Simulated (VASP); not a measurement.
# Ni (Pm-3m) in VASP: a series of runs

Ni is run at these levels: PBEsol; tasks: single point.

All numbers are computed with VASP 6.6.1; they aren't measurements. Logs are shortened: lines on timing, memory, paths and dates and some standing lists are left out, and cuts for length are marked.

## (1) The cell of the first run

Symmetry: Pm-3m, No. 221, cubic system. Conventional cell: a = 2.285 Å, b = 2.285 Å, c = 2.285 Å, α = 90.00°, β = 90.00°, γ = 90.00°. Within 3.0 Å of Ni (site symmetry m-3m) lie 6 Ni at 2.28 Å.

This isn't the form of Ni at room conditions, which is fcc.

## (2) Single point, PBEsol, collinear spin, antiferromagnetic start

The input, INCAR:

```
SYSTEM = Ni
PREC = Accurate
ENCUT = 520
EDIFF = 1E-7
ISMEAR = -1
SIGMA = 0.05
LREAL = .False.
LASPH = .True.
NELM = 150
ALGO = Normal
ISIF = 2
LWAVE = .False.
LCHARG = .False.
ISPIN = 2
MAGMOM = 0.8 -0.8
LORBIT = 11
LMAXMIX = 4
GGA = PS
NBANDS = 21
```

The input, KPOINTS:

```
regular mesh
0
Gamma
  12 12 12
  0 0 0
```

The input, POSCAR:

```
Ni
1.0
    0.0000000000      2.2848331583      2.2848331583
    2.2848331583      0.0000000000      2.2848331583
    2.2848331583      2.2848331583      0.0000000000
Ni
2
Direct
    0.0000000000      0.0000000000      0.0000000000
    0.5000000000      0.5000000000      0.5000000000
```

Potentials or basis: VASP PAW PBE potentials, release 64 (Ni).

On the command line:

```bash
> cat potpaw_PBE.64/Ni/POTCAR > POTCAR
> mpirun -np 1 vasp_std > vasp.out
```

OUTCAR:

```text
SYSTEM = Ni
   PREC = Accurate
   ENCUT = 520
   EDIFF = 1E-7
   ISMEAR = -1
   LREAL = .False.
   LASPH = .True.
   NELM = 150
   ISIF = 2
   ISPIN = 2
   LORBIT = 11
   GGA = PS

 ion  position               nearest neighbor table
   1  0.000  0.000  0.000-   2 2.28   2 2.28   2 2.28   2 2.28   2 2.28   2 2.28
   2  0.500  0.500  0.500-   1 2.28   1 2.28   1 2.28   1 2.28   1 2.28   1 2.28

  LATTYP: Found a face centered cubic cell.
 ALAT       =     4.5696663166

  Lattice vectors:

 A1 = (   0.0000000000,   2.2848331583,   2.2848331583)
 A2 = (   2.2848331583,   0.0000000000,   2.2848331583)
 A3 = (   2.2848331583,   2.2848331583,   0.0000000000)

Analysis of symmetry for initial positions (statically):
=====================================================================
 Subroutine PRICEL returns following result:

  LATTYP: Found a simple cubic cell.
 ALAT       =     2.2848331583

  Lattice vectors:

 A1 = (  -2.2848331583,   0.0000000000,   0.0000000000)
 A2 = (   0.0000000000,   0.0000000000,   2.2848331583)
 A3 = (   0.0000000000,   2.2848331583,   0.0000000000)

   2 primitive cells build up your supercell.

 Routine SETGRP: Setting up the symmetry group for a
 face centered cubic supercell.

 Subroutine GETGRP returns: Found 48 space group operations
 (whereof 48 operations were pure point group operations)
 out of a pool of 48 trial point group operations.

The static configuration has the point symmetry O_h .

Analysis of symmetry for dynamics (positions and initial velocities):
=====================================================================
 Subroutine PRICEL returns following result:

  LATTYP: Found a simple cubic cell.
 ALAT       =     2.2848331583

  Lattice vectors:

 A1 = (  -2.2848331583,   0.0000000000,   0.0000000000)
 A2 = (   0.0000000000,   0.0000000000,   2.2848331583)
 A3 = (   0.0000000000,   2.2848331583,   0.0000000000)

   2 primitive cells build up your supercell.

 Routine SETGRP: Setting up the symmetry group for a
 face centered cubic supercell.

 Subroutine GETGRP returns: Found 48 space group operations
 (whereof 48 operations were pure point group operations)
 out of a pool of 48 trial point group operations.

The dynamic configuration has the point symmetry O_h .

Analysis of structural, dynamic, and magnetic symmetry:
=====================================================================
 Subroutine PRICEL returns following result:

  LATTYP: Found a simple cubic cell.
 ALAT       =     2.2848331583

  Lattice vectors:

 A1 = (  -2.2848331583,   0.0000000000,   0.0000000000)
 A2 = (   0.0000000000,   0.0000000000,   2.2848331583)
 A3 = (   0.0000000000,   2.2848331583,   0.0000000000)

   2 primitive cells build up your supercell.

 Routine SETGRP: Setting up the symmetry group for a
 face centered cubic supercell.

 Subroutine GETGRP returns: Found 48 space group operations
 (whereof 48 operations were pure point group operations)
 out of a pool of 48 trial point group operations.

The overall configuration has the point symmetry O_h .

 Subroutine INISYM returns: Found 48 space group operations
 (whereof 48 operations are pure point group operations),
 and found     2 'primitive' translations

----------------------------------------------------------------------------------------

                                     Primitive cell

  volume of cell :      11.9279

  direct lattice vectors                    reciprocal lattice vectors
    -2.284833158  0.000000000  0.000000000    -0.437668718  0.000000000  0.000000000
     0.000000000  0.000000000  2.284833158     0.000000000  0.000000000  0.437668718
     0.000000000  2.284833158  0.000000000     0.000000000  0.437668718  0.000000000

  length of vectors
     2.284833158  2.284833158  2.284833158     0.437668718  0.437668718  0.437668718

  position of ions in fractional coordinates (direct lattice)
     0.000000000  0.000000000  0.000000000

  ion indices of the primitive-cell ions
   primitive index   ion index
                 1           1

----------------------------------------------------------------------------------------

 KPOINTS: regular mesh

Automatic generation of k-mesh.
 Grid dimensions read from file:
 generate k-points for:   12   12   12

 Generating k-lattice:

  Cartesian coordinates                     Fractional coordinates (reciprocal lattice)
    -0.018236197  0.018236197  0.018236197     0.083333333  0.000000000  0.000000000
     0.018236197 -0.018236197  0.018236197     0.000000000  0.083333333  0.000000000
     0.018236197  0.018236197 -0.018236197     0.000000000  0.000000000  0.083333333

  Length of vectors
     0.031586019  0.031586019  0.031586019

  Shift w.r.t. Gamma in fractional coordinates (k-lattice)
     0.000000000  0.000000000  0.000000000

 Subroutine IBZKPT returns following result:
 ===========================================

 Found     72 irreducible k-points:

 Following reciprocal coordinates:
            Coordinates               Weight
  0.000000  0.000000  0.000000      1.000000
  0.083333  0.000000  0.000000      8.000000
  0.166667  0.000000  0.000000      8.000000
  0.250000  0.000000  0.000000      8.000000
  0.333333  0.000000  0.000000      8.000000
  0.416667  0.000000  0.000000      8.000000
[... 16 lines left out ...]
  0.500000  0.166667  0.000000     24.000000
 -0.416667  0.166667  0.000000     24.000000
 [... further k-points ...]
   k-points           NKPTS =     72   k-points in BZ     NKDIM =     72   number of bands    NBANDS=     21
   number of dos      NEDOS =    301   number of ions     NIONS =      2
   total plane-waves  NPLWV =  13824
   dimension x,y,z NGX =    24 NGY =   24 NGZ =   24
   dimension x,y,z NGXF=    48 NGYF=   48 NGZF=   48
   ions per type =               2
   NGX,Y,Z   is equivalent  to a cutoff of  12.35, 12.35, 12.35 a.u.
   NGXF,Y,Z  is equivalent  to a cutoff of  24.70, 24.70, 24.70 a.u.
 SYSTEM =  Ni
   PREC   = accura    normal or accurate (medium, high low for compatibility)
   ISTART =      0    job   : 0-new  1-cont  2-samecut
   ICHARG =      2    charge: 1-file 2-atom 10-const
   ISPIN  =      2    spin polarized calculation?
   LNONCOLLINEAR =      F non collinear calculations
   LSORBIT =      F    spin-orbit coupling
   LASPH  =      T    aspherical Exc in radial PAW
   ENCUT  =  520.0 eV  38.22 Ry    6.18 a.u.   6.01  6.01  6.01*2*pi/ulx,y,z
   NELM   =    150;   NELMIN=  2; NELMDL= -5     # of ELM steps
   EDIFF  = 0.1E-06   stopping-criterion for ELM
   LREAL  =      F    real-space projection
   EDIFFG = 0.1E-05   stopping-criterion for IOM
   NSW    =      0    number of steps for IOM
   IBRION =     -1    ionic relax: 0-MD 1-quasi-New 2-CG
   NFREE  =      0    steps in history (QN), initial steepest desc. (CG)
   ISIF   =      2    stress and relaxation
   ISYM   =      2    0-nonsym 1-usesym 2-fastsym
   POTIM  = 0.5000    time-step for ionic-motion
   TEBEG  =    0.0;   TEEND  =   0.0 temperature during run
   PSTRESS=    0.0 pullay stress
   NELECT =      20.0000    total number of electrons
   NUPDOWN=      -1.0000    fix difference up-down
   EMIN   =  10.00;   EMAX   =-10.00  energy-range for DOS
   EFERMI =   0.00;   METHOD = LEGACY
   ISMEAR =    -1;   SIGMA  =   0.05  broadening in eV -4-tet -1-fermi 0-gaus
   EFERMI_NEDOS =   21; number of points for ismear=-14 and -15
   IALGO  =     38    algorithm
   IMIX   =      4    mixing-type and parameters
     AMIX     =   0.40;   BMIX     =  1.00
     AMIX_MAG =   1.60;   BMIX_MAG =  1.00
  volume/ion in A,a.u.               =      11.93        80.49
  Fermi-wavevector in a.u.,A,eV,Ry     =   1.543667  2.917108 32.421437  2.382908
  Thomas-Fermi vector in A             =   2.649298
   LORBIT       =     11    0 simple, 1 ext, 2 COOP (PROOUT), +10 PAW based schemes
   GGA     = PS    functional components
   LHFCALC =     F    Hartree Fock is set to
   AEXX    =    0.0000 exact exchange contribution
   IVDW    =     0    specifies the selected vdW correction
   LEPSILON=     F    determine dielectric tensor
   LRPA    =     F    only Hartree local field effects (RPA)
 spin polarized calculation
  energy-cutoff  :      520.00
  volume of cell :       23.86
 maximum number of plane-waves:       654
   NGX = 13   NGY = 13   NGZ = 13

 number of electron      19.9999978 magnetization      -0.0000000

 number of electron      19.9999978 magnetization       0.0000000

 Free energy of the ion-electron system (eV)
  ---------------------------------------------------
  ext. energy  EPLUGINS =         0.00000000
  ---------------------------------------------------
  free energy    TOTEN  =       -10.74219887 eV

  energy without entropy =      -10.69979194  energy(sigma->0) =      -10.72099540

 E-fermi :   7.9038     XC(G=0): -12.8025

 val. band max:        7.8989866116   @ k =  -0.0833   0.0833   0.0000
 cond. band min:       7.9047197715   @ k =  -0.2500   0.0833   0.0000
 fundamental gap:      0.0057331599
 Fermi energy:         7.9038212125

 spin component 1

 k-point     1 :       0.0000    0.0000    0.0000
  band No.  band energies     occupation
      1      -0.3925      1.00000
      2       4.3530      1.00000
      3       4.3530      1.00000
      4       4.7437      1.00000
      5       4.7437      1.00000
      6       4.7437      1.00000
[... 550 lines left out ...]
      5       5.9188      1.00000
      6       6.2964      1.00000
[... 13 lines left out ...]
     20      31.6289      0.00000
     21      33.4099      0.00000

 [... further k-points ...]

 spin component 2

 k-point     1 :       0.0000    0.0000    0.0000
  band No.  band energies     occupation
      1      -0.3925      1.00000
      2       4.3530      1.00000
      3       4.3530      1.00000
      4       4.7437      1.00000
      5       4.7437      1.00000
      6       4.7437      1.00000
[... 550 lines left out ...]
      5       5.9188      1.00000
      6       6.2964      1.00000
[... 13 lines left out ...]
     20      31.6289      0.00000
     21      33.4099      0.00000

 [... further k-points ...]

------------------------ aborting loop because EDIFF is reached ----------------------------------------

  FORCE on cell =-STRESS in cart. coord.  units (eV):
  Direction    XX          YY          ZZ          XY          YZ          ZX
  --------------------------------------------------------------------------------------
  -------------------------------------------------------------------------------------
  Total       -0.0127343     -0.0127343     -0.0127343      0.0000000      0.0000000     -0.0000000
  in kB       -0.8552449     -0.8552449     -0.8552449      0.0000000      0.0000000     -0.0000000
  external PRESSURE =      -0.8552449 kB  Pullay stress =       0.0000000 kB

 VOLUME and BASIS-vectors are now :
 -----------------------------------------------------------------------------
  energy-cutoff  :      520.00
  volume of cell :       23.86
      direct lattice vectors                 reciprocal lattice vectors
     0.000000000  2.284833158  2.284833158    -0.218834359  0.218834359  0.218834359
     2.284833158  0.000000000  2.284833158     0.218834359 -0.218834359  0.218834359
     2.284833158  2.284833158  0.000000000     0.218834359  0.218834359 -0.218834359

 POSITION                                       TOTAL-FORCE (eV/Angst)
 -----------------------------------------------------------------------------------
      0.00000      0.00000      0.00000        -0.000000     -0.000000     -0.000000
      2.28483      2.28483      2.28483         0.000000      0.000000      0.000000
 -----------------------------------------------------------------------------------
    total drift:                                0.000000     -0.000000      0.000000

  FREE ENERGIE OF THE ION-ELECTRON SYSTEM (eV)
  ---------------------------------------------------
  free  energy   TOTEN  =       -10.7421988662 eV

  energy  without entropy=      -10.6997919351  energy(sigma->0) =      -10.72099540

 total charge

# of ion       s       p       d       tot
------------------------------------------
    1        0.531   0.424   8.385   9.339
    2        0.531   0.424   8.385   9.339
--------------------------------------------------
tot          1.061   0.848  16.769  18.678

 magnetization (x)

# of ion       s       p       d       tot
------------------------------------------
    1        0.000   0.000   0.000   0.000
    2       -0.000  -0.000  -0.000  -0.000
--------------------------------------------------
tot          0.000   0.000   0.000   0.000
```

Wall time 28 s (1 thread of Intel Xeon 6975P-C (Granite Rapids), shared host); peak memory 0.18 GiB.

What came out:

```
Free energy                                           : -10.7422 eV
Pressure                                              : -0.1 GPa
Band gap on the k mesh                                : zero (filled and empty bands overlap)
Net moment                                            : 0.00 μB per cell
Valence electrons inside the program's atomic spheres : Ni 9.34
```

Levels at points of the mesh, in eV from the Fermi level:
Spin up:
| k point | band 6 | band 7 | band 8 | band 9 | band 10 | band 11 | band 12 | band 13 | band 14 | band 15 |
| --- | --- | --- | --- | --- | --- | --- | --- | --- | --- | --- |
| (0.00, 0.00, 0.00) | -3.16 | 0.09 | 0.09 | 0.09 | 0.89 | 0.89 | 12.32 | 12.32 | 12.32 | 14.03 |
| (0.50, 0.00, 0.00) | -2.00 | -1.12 | -1.12 | -1.12 | -1.12 | 0.25 | 0.25 | 13.37 | 13.37 | 13.37 |
| (0.50, 0.50, 0.00) | -1.06 | -1.06 | -0.83 | -0.83 | 0.19 | 0.83 | 4.12 | 5.38 | 5.38 | 11.75 |
Spin down:
```
           k point  band 6  band 7  band 8  band 9  band 10  band 11  band 12  band 13  band 14  band 15
(0.00, 0.00, 0.00)   -3.16    0.09    0.09    0.09     0.89     0.89    12.32    12.32    12.32    14.03
(0.50, 0.00, 0.00)   -2.00   -1.12   -1.12   -1.12    -1.12     0.25     0.25    13.37    13.37    13.37
(0.50, 0.50, 0.00)   -1.06   -1.06   -0.83   -0.83     0.19     0.83     4.12     5.38     5.38    11.75
```

Caveat: the moments typed at the start vanished in this run; the PAW data sets were made with another functional, which shifts forces and pressure a little.

## (3) Single point, PBEsol, collinear spin, ferromagnetic start (10.50 Å³/atom)

This run uses another cell than the first one, of 10.50 Å³/atom.

The input, INCAR:

```
SYSTEM = Ni
ALGO = Normal
EDIFF = 1E-6
ENCUT = 520
GGA = PS
ISIF = 2
ISMEAR = -1
ISPIN = 2
LASPH = .True.
LCHARG = .True.
LELF = .True.
LMAXMIX = 4
LORBIT = 11
LREAL = .False.
LVHAR = .True.
LWAVE = .False.
MAGMOM = 0.527 0.527
NBANDS = 21
NELM = 150
PREC = Accurate
SIGMA = 0.05
```

The input, KPOINTS:

```
k-points
0
Gamma
  13 13 13
  0 0 0
```

The input, POSCAR:

```
Ni
1.0
    0.0000000000      2.1895189929      2.1895189929
    2.1895189929      0.0000000000      2.1895189929
    2.1895189929      2.1895189929      0.0000000000
Ni
2
Direct
    0.0000000000      0.0000000000      0.0000000000
    0.5000000000      0.5000000000      0.5000000000
```

Potentials or basis: VASP PAW PBE potentials, release 64 (Ni).

On the command line:

```bash
> cat potpaw_PBE.64/Ni/POTCAR > POTCAR
> mpirun -np 1 vasp_std > vasp.out
```

It took 29 s on 1 thread of Intel Xeon 6975P-C (Granite Rapids), shared host; peak memory 0.18 GiB.

The run converged. Its results:

```yaml
Free_energy: -10.5236 eV
Pressure: 30.2 GPa
Net_moment: 0.86 μB per cell
Site_moments: Ni +0.43 μB
Valence_electrons_inside_the_program's_atomic_spheres: Ni 9.58
```

Levels at points of the mesh, in eV from the Fermi level:
Spin up:
| k point | band 8 | band 9 | band 10 | band 11 | band 12 | band 13 |
| --- | --- | --- | --- | --- | --- | --- |
| (0.00, 0.00, 0.00) | -0.21 | -0.21 | 0.82 | 0.82 | 13.53 | 13.53 |
Spin down:
```tsv
k point	band 6	band 7	band 8	band 9	band 10	band 11	band 12	band 13
(0.00, 0.00, 0.00)	-3.69	0.32	0.32	0.32	1.25	1.25	13.63	13.63
```

Caveat: the cell stands under pressure; the PAW data sets were made with another functional, which shifts forces and pressure a little.
